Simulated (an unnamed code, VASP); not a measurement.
## One calculation of MoS2, two programs

The input POSCAR:

```
MoS2
1.0
    3.1202007737      0.0000000000      0.0000000000
   -1.5601003868      2.7021731349      0.0000000000
    0.0000000000      0.0000000000     30.5725179208
Mo S
1 2
Direct
    0.3333333333      0.6666666667      0.2943820337
    0.6666666667      0.3333333333      0.3458407805
    0.6666666667      0.3333333333      0.2429232868
```

The input INCAR.step1:

```
SYSTEM = MoS2
ALGO     = Normal         ! electronic algorithm
DIPOL    = 0.5 0.5 0.294
EDIFF    = 1E-4           ! SCF threshold, eV
ENCUT    = 520            ! plane-wave cutoff, eV
GGA      = PE             ! functional
IDIPOL   = 3            
ISMEAR   = 0              ! smearing method
LASPH    = .True.         ! aspherical terms in the spheres
LCHARG   = .False.        ! write CHGCAR
LDIPOL   = .True.       
LREAL    = .False.        ! projectors in reciprocal space
LWAVE    = .True.         ! write WAVECAR
NBANDS   = 20             ! bands
NELM     = 80             ! most SCF steps
PREC     = Accurate       ! precision mode
SIGMA    = 0.01           ! smearing width, eV
```

Contents of INCAR.step2:

```
SYSTEM = MoS2
ALGO     = Normal         ! electronic algorithm
DIPOL    = 0.5 0.5 0.294
EDIFF    = 1E-7           ! SCF threshold, eV
ENCUT    = 520            ! plane-wave cutoff, eV
IDIPOL   = 3            
ISIF     = 2              ! what is computed and relaxed
ISMEAR   = 0              ! smearing method
ISTART   = 1            
LASPH    = .True.         ! aspherical terms in the spheres
LCHARG   = .False.        ! write CHGCAR
LDIPOL   = .True.       
LMIXTAU  = .True.       
LREAL    = .False.        ! projectors in reciprocal space
LWAVE    = .False.        ! write WAVECAR
METAGGA  = R2SCAN         ! meta-GGA
NBANDS   = 20             ! bands
NELM     = 80             ! most SCF steps
PREC     = Accurate       ! precision mode
SIGMA    = 0.01           ! smearing width, eV
```

KPOINTS

```
k-points
0
Gamma
  12 12 1
  0 0 0
```

Input for the unnamed code:

```yaml
crystal:
  lattice:
    - [3.1202007737, 0.0, 0.0]
    - [-1.5601003868, 2.7021731349, 0.0]
    - [0.0, 0.0, 30.5725179208]
  atoms:
    - { symbol: Mo, position: [0.3333333333, 0.6666666667, 0.2943820337] }
    - { symbol: S, position: [0.6666666667, 0.3333333333, 0.3458407805] }
    - { symbol: S, position: [0.6666666667, 0.3333333333, 0.2429232868] }
  periodic: [true, true, false]
kpoints:
  mp_grid: { grid: [12, 12, 1] }
  band_path:
    path:
      - [0.0, 0.0, 0.0]
      - [0.5, 0.0, 0.0]
      - [0.3333333333, 0.3333333333, 0.0]
      - [0.169271, 0.171875, 0.0]
    npoints: 1
hamiltonian:
  xc: r2scan
scf:
  occupations: { method: fixed }
  n_extra_bands: 4
output:
  forces: true
  stress: true
  eigenvalues: true
```

Change from the starting cell: hydrostatic strain -2.0%.

Alike in both runs: task single point; functional r2SCAN; k mesh 12 × 12 × 1; no spin polarisation.

|  | VASP | unnamed code |
| --- | --- | --- |
| version | VASP 6.6.1 | unnamed code |
| potentials or method | VASP PAW PBE potentials, release 64 (Mo_sv, S) | plane waves, PAW |
| plane-wave cutoff (eV) | 520 | 500 |
| occupations | gaussian, width 0.01 eV | fixed |
| valence electrons in the cell | 26 | 26 |

VASP gave:

| Item | Value |
| --- | --- |
| gap on the k mesh at the Fermi level (eV) | 2.02 |
| rms of the force components (eV/Å) | 0.003 |

**Question.** Which values does the unnamed code return?

**Answer.** gap on the k mesh at the Fermi level (eV): 2.01; rms of the force components (eV/Å): 0.000.

VASP's potentials were made for PBE, not for r2SCAN. Atom by atom the forces differ by 0.003 eV/Å (rms over components).

Cost of the runs:

|  | unnamed code | VASP |
| --- | --- | --- |
| wall time | 6.8 s | not given |
| run on | 4 threads | 1 core |
| processor | Arm Neoverse V2 | Intel Xeon Platinum 8488C (Sapphire Rapids) |
| launch command | `dft run input.yaml --threads 4 --pin off --max-ram 5529MiB --backend cpu --events-out ev --progress --plain --runs-dir out` | `mpirun -np 1 vasp_std > vasp.out` |

Each run was timed once on a shared host, so it is rough. A time includes anything else that the run computed. The unnamed code was a development build.
